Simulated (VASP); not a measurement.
Write the native input for VASP 6.6.1 that does the following.

| Quantity | Value |
| --- | --- |
| Task | single point |
| Functional | PBE |
| Potentials or basis | VASP PAW PBE potentials, release 64 (Pt, Sb) |
| Cutoff | 500 eV |
| k mesh | 12 × 12 × 12 |
| Occupations | gaussian, width 0.05 eV |
| Spin | no spin polarisation |
| Dipole correction | no |
| Further INCAR settings | ALGO = Normal; EDIFF = 1e-06; NBANDS = 14 |

The structure of SbPt lies in POSCAR:

```
SbPt
1.0
    0.0000000000      2.7693510044      2.7693510044
    2.7693510044      0.0000000000      2.7693510044
    2.7693510044      2.7693510044      0.0000000000
Pt Sb
1 1
Direct
    0.5000000000      0.5000000000      0.5000000000
    0.0000000000      0.0000000000      0.0000000000
```

These files were run (other wordings do the same):

INCAR

```
SYSTEM = SbPt
ALGO     = Normal         ! electronic algorithm
EDIFF    = 1E-6           ! SCF threshold, eV
ENCUT    = 500            ! plane-wave cutoff, eV
GGA      = PE             ! functional
GGA_COMPAT= .False.      
ISIF     = 2              ! what is computed and relaxed
ISMEAR   = 0              ! smearing method
LASPH    = .True.         ! aspherical terms in the spheres
LCHARG   = .True.         ! write CHGCAR
LELF     = .True.         ! ELF
LREAL    = .False.        ! projectors in reciprocal space
LVHAR    = .True.       
LWAVE    = .False.        ! write WAVECAR
NBANDS   = 14             ! bands
NELM     = 120            ! most SCF steps
PREC     = Accurate       ! precision mode
SIGMA    = 0.05           ! smearing width, eV
```

KPOINTS

```
k-points
0
Gamma
  12 12 12
  0 0 0
```

Potentials or basis: VASP PAW PBE potentials, release 64 (Pt, Sb).

The run is started by

```sh
$ cat potpaw_PBE.64/Pt/POTCAR potpaw_PBE.64/Sb/POTCAR > POTCAR
$ mpirun -np 1 vasp_std > vasp.out
```

It gave:

```yaml
Pressure: 0.4 GPa
Band_gap_on_the_k_mesh: zero (an odd number of electrons rules out a gap without spin polarisation)
```

Caveat: spin-orbit coupling is left out, which moves the levels of the heavy elements; an odd number of electrons without spin polarisation forces a metal; a magnetic or distorted state may lie lower.

Run time: 72 s on 1 thread of Intel Xeon 8259CL, on a shared host, peak memory 0.2 GiB.
